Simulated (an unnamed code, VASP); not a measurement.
# Two plane-wave programs on SrTiO3

INCAR

```
SYSTEM = SrTiO3
ALGO = Normal ; EDIFF = 1E-6
ENCUT = 520 ; GGA = PS
ISIF = 2 ; ISMEAR = 0
LASPH = .TRUE. ; LCHARG = .FALSE.
LREAL = .FALSE. ; LWAVE = .FALSE.
NBANDS = 28 ; NELM = 60
PREC = Accurate ; SIGMA = 0.05
```

Contents of KPOINTS:

```
k-points
0
G
  8 8 8
  0 0 0
```

POSCAR

```
SrTiO3
1.0
    3.9883981389      0.0000000000      0.0000000000
    0.0000000000      3.7938421321      0.0000000000
    0.0000000000      0.0000000000      3.8911201355
Sr Ti O
1 1 3
Direct
    0.0000000000      0.0000000000      0.0000000000
    0.5000000000      0.5000000000      0.5000000000
    0.0000000000      0.5000000000      0.5000000000
    0.5000000000      0.0000000000      0.5000000000
    0.5000000000      0.5000000000      0.0000000000
```

Input for the unnamed code:

```yaml
crystal:
  lattice:
    - [3.9883981389, 0.0, 0.0]
    - [0.0, 3.7938421321, 0.0]
    - [0.0, 0.0, 3.8911201355]
  atoms:
    - { symbol: Sr, position: [0.0, 0.0, 0.0] }
    - { symbol: Ti, position: [0.5, 0.5, 0.5] }
    - { symbol: O, position: [0.0, 0.5, 0.5] }
    - { symbol: O, position: [0.5, 0.0, 0.5] }
    - { symbol: O, position: [0.5, 0.5, 0.0] }
basis:
  ecutwfc: 420
kpoints:
  mp_grid: { grid: [8, 8, 8] }
hamiltonian:
  xc: pbesol
scf:
  occupations: { method: gaussian, width: 0.05 }
output:
  forces: true
  stress: true
  eigenvalues: true
  write_density: true
  write_potential: true
  elf: true
  volumetric_format: npy
```

Change from the starting cell: strain +0.0250 x Voigt [1, -1, 0, 0, 0, 0], atoms carried along.

Alike in both runs: task single point; functional PBEsol; k mesh 8 × 8 × 8; occupations gaussian, width 0.05 eV; no spin polarisation.

|  | VASP | unnamed code |
| --- | --- | --- |
| version | VASP 6.6.1 | unnamed code |
| potentials or method | VASP PAW PBE potentials, release 64 (Sr_sv, Ti_sv, O) | scalar-relativistic, plane waves, PAW |
| plane-wave cutoff (eV) | 520 | 420 |
| valence electrons in the cell | 40 | 40 |

The unnamed code gave:

| Item | Value |
| --- | --- |
| gap on the k mesh at the Fermi level (eV) | 1.76 |
| least direct gap on the mesh (eV) | 2.12 |
| pressure (GPa) | 0.7 |
| traceless stress, the component that is largest in VASP (GPa) | 6.50 |

Problem. Estimate VASP's values.

Solution. gap on the k mesh at the Fermi level (eV): 1.72; least direct gap on the mesh (eV): 2.10; pressure (GPa): 1.4; traceless stress, the component that is largest in VASP (GPa): 6.59.

VASP's potentials were made for PBE, not for PBEsol.

Time and hardware:

- unnamed code: 14 s of wall time on 1 thread of an Arm Neoverse V1, started by `dft run input.yaml --threads 1 --pin off --max-ram 2560MiB --backend cpu --events-out ev --progress --plain --runs-dir out`.

Each run was timed once on a shared host, so it is rough. A run may also have computed things that aren't shown. The unnamed code was a development build. These times show the scale of the cost.
